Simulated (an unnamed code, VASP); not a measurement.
# Pb8CS8O: VASP beside the unnamed code

File INCAR:

```
SYSTEM = Pb8CS8O
PREC = Accurate ; ENCUT = 520
EDIFF = 1E-6 ; ISMEAR = 0
SIGMA = 0.05 ; LREAL = Auto
LASPH = .TRUE. ; NELM = 80
ALGO = Normal ; ISIF = 2
LWAVE = .FALSE. ; LCHARG = .FALSE.
LDIPOL = .TRUE. ; IDIPOL = 3
DIPOL = 0.5 0.5 0.273 ; GGA = PE
NBANDS = 100
```

The input KPOINTS:

```
regular mesh
0
G
  3 3 1
  0 0 0
```

Contents of POSCAR:

```
Pb8CS8O
1.0
    8.4980431765      0.0000000000      0.0000000000
    0.0000000000      8.4980431765      0.0000000000
    0.0000000000      0.0000000000     20.7166259994
Pb S C O
8 8 1 1
Direct
    0.2500000000      0.2500000000      0.1930816341
    0.2500000000      0.7500000000      0.1930816341
    0.7500000000      0.2500000000      0.1930816341
    0.7500000000      0.7500000000      0.1930816341
    0.0000000000      0.0000000000      0.3242142808
    0.0000000000      0.5000000000      0.3242142808
    0.5000000000      0.0000000000      0.3242142808
    0.5000000000      0.5000000000      0.3242142808
    0.0000000000      0.0000000000      0.1930816341
    0.0000000000      0.5000000000      0.1930816341
    0.5000000000      0.0000000000      0.1930816341
    0.5000000000      0.5000000000      0.1930816341
    0.2500000000      0.2500000000      0.3230985962
    0.2500000000      0.7500000000      0.3230985962
    0.7500000000      0.2500000000      0.3230985962
    0.7500000000      0.7500000000      0.3230985962
    0.6829257350      0.0000000000      0.3937236691
    0.8170742650      0.0000000000      0.3937236691
```

Input for the unnamed code:

```yaml
crystal:
  lattice:
    - [8.4980431765, 0.0, 0.0]
    - [0.0, 8.4980431765, 0.0]
    - [0.0, 0.0, 20.7166259994]
  atoms:
    - { symbol: Pb, position: [0.25, 0.25, 0.1930816341] }
    - { symbol: Pb, position: [0.25, 0.75, 0.1930816341] }
    - { symbol: Pb, position: [0.75, 0.25, 0.1930816341] }
    - { symbol: Pb, position: [0.75, 0.75, 0.1930816341] }
    - { symbol: S, position: [0.0, 0.0, 0.1930816341] }
    - { symbol: S, position: [0.0, 0.5, 0.1930816341] }
    - { symbol: S, position: [0.5, 0.0, 0.1930816341] }
    - { symbol: S, position: [0.5, 0.5, 0.1930816341] }
    - { symbol: Pb, position: [0.0, 0.0, 0.3242142808] }
    - { symbol: Pb, position: [0.0, 0.5, 0.3242142808] }
    - { symbol: Pb, position: [0.5, 0.0, 0.3242142808] }
    - { symbol: Pb, position: [0.5, 0.5, 0.3242142808] }
    - { symbol: S, position: [0.25, 0.25, 0.3230985962] }
    - { symbol: S, position: [0.25, 0.75, 0.3230985962] }
    - { symbol: S, position: [0.75, 0.25, 0.3230985962] }
    - { symbol: S, position: [0.75, 0.75, 0.3230985962] }
    - { symbol: C, position: [0.682925735, 0.0, 0.3937236691] }
    - { symbol: O, position: [0.817074265, 0.0, 0.3937236691] }
basis:
  ecutwfc: 420
kpoints:
  mp_grid: { grid: [3, 3, 1] }
hamiltonian:
  xc: pbe
scf:
  occupations: { method: gaussian, width: 0.05 }
output:
  forces: true
  eigenvalues: true
efield:
  axis: 3
  dipole_correction: true
  ramp_width: 0.04
```

Alike in both runs: task single point; functional PBE; k mesh 3 × 3 × 1; occupations gaussian, width 0.05 eV; no spin polarisation.

|  | VASP | unnamed code |
| --- | --- | --- |
| version | VASP 6.6.1 | unnamed code |
| potentials or method | VASP PAW PBE potentials, release 64 (Pb_d, S, C, O) | scalar-relativistic, plane waves, PAW |
| plane-wave cutoff (eV) | 520 | 420 |
| valence electrons in the cell | 170 | 170 |

VASP gave:

- gap on the k mesh at the Fermi level (eV): 1.07
- least direct gap on the mesh (eV): 1.07
- rms of the force components (eV/Å): 1.265

**Question.** Which values does the unnamed code return?

**Answer.** gap on the k mesh at the Fermi level (eV): 1.07; least direct gap on the mesh (eV): 1.07; rms of the force components (eV/Å): 1.252.

The functional is the same, so the differences come from potentials, cutoffs and numerics.

Neither program's run includes spin-orbit coupling. Noted on VASP's run: the standard files for N, O and F lose accuracy on very short bonds.

Cost of the runs:

- unnamed code: 27 s of wall time on 4 threads of an Arm Neoverse V1, started by `dft run input.yaml --threads 4 --pin off --max-ram 12288MiB --backend cpu --events-out ev --progress --plain --runs-dir out`.

Each run was timed once on a host shared with other jobs, which can slow it. A run may also have computed things that aren't shown. The unnamed code was a development build. These times show the scale of the cost.
